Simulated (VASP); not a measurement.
# Al5In2Ga4BP12 (P1) in VASP: notebook, part 2 of 2

VASP 6.6.1. Earlier steps stand in the parts before.

### 3 Relaxation of cell and atoms, PBE

INCAR reads:

```
SYSTEM = Al5In2Ga4BP12
ALGO = Normal ; EDIFF = 1E-7
EDIFFG = -0.04 ; ENCUT = 560
GGA = PE ; GGA_COMPAT = .FALSE.
IBRION = 2 ; ISIF = 3
ISMEAR = 0 ; ISYM = -1
KPAR = 1 ; LASPH = .TRUE.
LCHARG = .FALSE. ; LREAL = Auto
LWAVE = .FALSE. ; NELM = 120
NELMIN = 4 ; NSW = 70
PREC = Accurate ; SIGMA = 0.1
```

KPOINTS reads:

```
explicit points
4
Reciprocal
  0.25000000   0.25000000   0.25000000 2
  0.25000000   0.25000000   0.75000000 2
  0.25000000   0.75000000   0.25000000 2
  0.25000000   0.75000000   0.75000000 2
```

POSCAR reads:

```
Al5In2Ga4BP12
1.0
   -5.2827549600     -5.2827549600      0.0000000000
    0.0000000000      5.2827549600      5.2827549600
   -5.2827549600      5.2827549600     -5.2827549600
B Al P Ga In
1 5 12 4 2
Direct
    0.0014984466      0.5006716824      0.9995027701
    0.5049729672      0.9987971677      0.0015278906
    0.0073207791      0.0074886533      0.9964827850
    0.8311785793      0.1711217414      0.6669384260
    0.5000653389      0.5014408732      0.0007549324
    0.1726441884      0.8344583680      0.3335458909
    0.3304064137      0.1668246028      0.9147438278
    0.8347625548      0.1698594484      0.9142985920
    0.6675265405      0.3336565415      0.5836105279
    0.1650024658      0.3327865135      0.5818810847
    0.5002727105      0.5011068489      0.2475536654
    0.0003664722      0.5015877797      0.2493698400
    0.3335598757      0.6711074411      0.9141823670
    0.8407932992      0.6738414962      0.9164607627
    0.6684548457      0.8335784639      0.5856209211
    0.1639546525      0.8361193313      0.5812545957
    0.4980804011      0.9987276617      0.2504514959
    0.9990441297      0.9928759103      0.2512568629
    0.6701343900      0.3314362692      0.3346586494
    0.1664576079      0.3356883172      0.3306085382
    0.8355245175      0.6687046495      0.6661852191
    0.6672346211      0.8367731012      0.3354142788
    0.3330999288      0.1691956536      0.6659366857
    0.3342340286      0.6636341463      0.6659968572
```

Potentials or basis: VASP PAW PBE potentials, release 64 (B, Al, P, Ga_d, In_d).

On the command line:

```sh
cat potpaw_PBE.64/B/POTCAR potpaw_PBE.64/Al/POTCAR potpaw_PBE.64/P/POTCAR potpaw_PBE.64/Ga_d/POTCAR potpaw_PBE.64/In_d/POTCAR > POTCAR
mpirun -np 4 vasp_std > vasp.out
```

OUTCAR:

```text
SYSTEM = Al5In2Ga4BP12
   EDIFF = 1E-7
   EDIFFG = -0.04
   ENCUT = 560
   GGA = PE
   IBRION = 2
   ISIF = 3
   ISMEAR = 0
   ISYM = -1
   LASPH = .TRUE.
   LREAL = Auto
   NELM = 120
   NELMIN = 4
   NSW = 70
   PREC = Accurate

 ion  position               nearest neighbor table
   1  0.001  0.501  1.000-   8 2.28  13 2.29  12 2.29  14 2.29
   2  0.505  0.999  0.002-  13 2.27  17 2.28   8 2.28   7 2.35
   3  0.007  0.007  0.996-   7 2.22  14 2.28   8 2.29  18 2.33  23 3.69
   4  0.831  0.171  0.667-   9 2.24   8 2.26  10 2.30  15 2.31
   5  0.500  0.501  0.001-  11 2.26   7 2.30  13 2.31  14 2.34
   6  0.173  0.834  0.334-  17 2.24  16 2.27  18 2.28  12 2.29
   7  0.330  0.167  0.915-   3 2.22  23 2.28   5 2.30   2 2.35
   8  0.835  0.170  0.914-   4 2.26   1 2.28   2 2.28   3 2.29
   9  0.668  0.334  0.584-   4 2.24  19 2.28  23 2.29  21 2.30
[... 11 lines left out ...]
  21  0.836  0.669  0.666-  16 2.26  15 2.27  14 2.29   9 2.30
  22  0.667  0.837  0.335-  17 2.28  18 2.28  15 2.29  11 2.32
  23  0.333  0.169  0.666-   7 2.28  10 2.28  16 2.29   9 2.29   3 3.69  24 3.69  24 3.78
  24  0.334  0.664  0.666-  13 2.27  10 2.27  15 2.28  16 2.35  23 3.69  23 3.78

IMPORTANT INFORMATION: All symmetrisations will be switched off!
NOSYMM: (Re-)initialisation of all symmetry stuff for point group C_1.

----------------------------------------------------------------------------------------
[... 699 lines left out ...]

[... ionic steps 4 to 14 ...]

--------------------------------------- Ionic step       15  -------------------------------------------

 number of electron     155.9999993 magnetization

------------------------ aborting loop because EDIFF is reached ----------------------------------------
[... 111 lines left out ...]
--------------------------------------- Ionic step       17  -------------------------------------------

 number of electron     155.9999992 magnetization

 Free energy of the ion-electron system (eV)
  ---------------------------------------------------
  ext. energy  EPLUGINS =         0.00000000
  ---------------------------------------------------
  free energy    TOTEN  =      -116.45385912 eV

  energy without entropy =     -116.45385912  energy(sigma->0) =     -116.45385912

 E-fermi :   5.1299     XC(G=0):  -9.4649

 val. band max:        4.6565801956   @ k =   0.2500   0.7500   0.2500
 cond. band min:       6.2090699308   @ k =   0.2500   0.7500   0.7500
 fundamental gap:      1.5524897352
 Fermi energy:         5.1299215606

 k-point     1 :       0.2500    0.2500    0.2500
  band No.  band energies     occupation
      1      -9.7347      2.00000
      2      -9.7280      2.00000
      3      -9.7117      2.00000
      4      -9.6877      2.00000
      5      -9.6745      2.00000
      6      -9.6663      2.00000
[... 361 lines left out ...]
     89       7.9397      0.00000
     90       8.0691      0.00000
 [bands above 90 left out]

------------------------ aborting loop because EDIFF is reached ----------------------------------------

  FORCE on cell =-STRESS in cart. coord.  units (eV):
  Direction    XX          YY          ZZ          XY          YZ          ZX
  --------------------------------------------------------------------------------------
  -------------------------------------------------------------------------------------
  Total       -0.1095917     -0.1251745     -0.1044842     -0.0300957      0.0782331     -0.0058647
  in kB       -0.3518867     -0.4019213     -0.3354872     -0.0966339      0.2511976     -0.0188309
  external PRESSURE =      -0.3630984 kB  Pullay stress =       0.0000000 kB
[... 39 lines left out ...]
  FREE ENERGIE OF THE ION-ELECTRON SYSTEM (eV)
  ---------------------------------------------------
  free  energy   TOTEN  =      -116.4538591203 eV

  energy  without entropy=     -116.4538591203  energy(sigma->0) =     -116.45385912

 reached required accuracy - stopping structural energy minimisation
```

CONTCAR:

```text
Al5In2Ga4BP12
   1.00000000000000
    -5.5099762301424073   -5.4496768009976053    0.0316329310039692
    -0.0256375672191132    5.4436660617884636    5.5031535750647347
    -5.5143217245325697    5.4856289858371143   -5.5194528738919049
  B               Al              P               Ga              In
     1     5    12     4     2
Direct
     0.9986745119135659    0.4998508913343599    0.0020444549633299
     0.5029187247817732    0.0022953944954421    0.0068241395450306
     0.9991852834801892    0.0004705715096716    0.9985675063670928
     0.8391166784218171    0.1755234733531824    0.6737051075568752
     0.5031088465967325    0.5020759520493041    0.0060614546151181
     0.1632764647324757    0.8274996712563014    0.3183363605815224
[... 16 lines left out ...]
     0.3346611506138742    0.1691374648026820    0.6584712020655225
     0.3289810858720723    0.6655747429270028    0.6757737152559864

  0.00000000E+00  0.00000000E+00  0.00000000E+00
  0.00000000E+00  0.00000000E+00  0.00000000E+00
  0.00000000E+00  0.00000000E+00  0.00000000E+00
  0.00000000E+00  0.00000000E+00  0.00000000E+00
  0.00000000E+00  0.00000000E+00  0.00000000E+00
  0.00000000E+00  0.00000000E+00  0.00000000E+00
[... 16 lines left out ...]
  0.00000000E+00  0.00000000E+00  0.00000000E+00
  0.00000000E+00  0.00000000E+00  0.00000000E+00
```

It took 13 min on 4 MPI ranks of AMD EPYC 9R45 (Zen 5), shared host; peak memory 0.28 GiB.

Results:

* Free energy: -116.4539 eV
* Relaxed volume: 20.79 Å³/atom
* Relaxed cell: a = 7.750 Å, b = 7.741 Å, c = 9.538 Å, α = 90.29°, β = 89.76°, γ = 119.29°
* Space group after relaxing (to 0.1 Å): P1 (No. 1)
* Energy gained by relaxing: 214.5 meV/atom
* Ionic steps: 17
* Pressure after relaxing: 0.0 GPa
* Largest force after relaxing: 0.034 eV/Å
* Band gap on the k mesh: 1.55 eV (least direct gap 1.62 eV)

Forces on the atoms (eV/Å):
```
B   -0.008  0.024 -0.023
Al   0.006 -0.007  0.002
Al   0.009  0.006 -0.009
Al  -0.010 -0.014  0.004
Al   0.003 -0.006  0.009
Al  -0.008 -0.003  0.007
P    0.006  0.007 -0.017
P   -0.003  0.007 -0.012
P    0.005 -0.011 -0.002
P    0.010  0.008  0.010
P   -0.002 -0.007  0.009
P    0.012  0.008 -0.004
P   -0.006 -0.005 -0.001
P    0.000  0.015 -0.012
P   -0.001  0.001 -0.006
P    0.008  0.002 -0.007
P    0.006 -0.003  0.007
P    0.005  0.002  0.007
Ga  -0.003  0.001  0.005
Ga  -0.008  0.007  0.011
Ga  -0.010 -0.021 -0.002
Ga   0.001 -0.003  0.003
In   0.000 -0.009  0.013
In  -0.011 -0.001  0.007
```

Step by step:
```
step  energy change (eV)  largest force (eV/Å)  pressure (GPa)  volume (Å³)
   1              0.0000                4.4193           15.28       442.29
   2             -3.0021                0.8769           -7.11       564.53
   3             -4.1806                1.5017           -1.62       515.56
   4             -4.1810                1.5369           -1.40       514.02
   5             -4.6744                1.1370           -0.65       506.43
   6             -4.9443                0.6610            0.82       495.29
   7             -5.0480                0.4559           -0.17       500.19
   8             -5.0498                0.4178           -0.06       499.61
   9             -5.0987                0.2550           -0.09       499.55
  10             -5.1046                0.2698           -0.09       499.52
  11             -5.1221                0.2224            0.10       498.40
  12             -5.1249                0.2080            0.21       497.73
  13             -5.1373                0.1438            0.00       498.99
  14             -5.1398                0.1250           -0.15       499.89
  15             -5.1459                0.0502            0.00       498.88
  16             -5.1465                0.0572            0.06       498.47
  17             -5.1474                0.0344           -0.04       498.98
```

Final structure:
```
B Al P Ga In
1.0
    -5.50998   -5.44968    0.03163
    -0.02564    5.44367    5.50315
    -5.51432    5.48563   -5.51945
B Al P Ga In
1 5 12 4 2
Direct
  0.99867 0.49985 0.00204
  0.50292 0.00230 0.00682
  0.99919 0.00047 0.99857
  0.83912 0.17552 0.67371
  0.50311 0.50208 0.00606
  0.16328 0.82750 0.31834
  0.33489 0.16887 0.92683
  0.85031 0.20251 0.92579
  0.68669 0.34270 0.57410
  0.14843 0.33075 0.56523
  0.50308 0.50397 0.25420
  0.99839 0.50153 0.21476
  0.29905 0.65107 0.94161
  0.85114 0.65061 0.92621
  0.68377 0.84229 0.59514
  0.15007 0.82289 0.56532
  0.50394 0.00063 0.25517
  0.99734 0.99874 0.24558
  0.67694 0.33871 0.32493
  0.16134 0.33601 0.31711
  0.83939 0.66244 0.67365
  0.67191 0.83535 0.34281
  0.33466 0.16914 0.65847
  0.32898 0.66557 0.67577
```

Caveat: spin-orbit coupling is left out, which moves the levels of the heavy elements; a shifted mesh leaves out Γ, where band edges can lie.
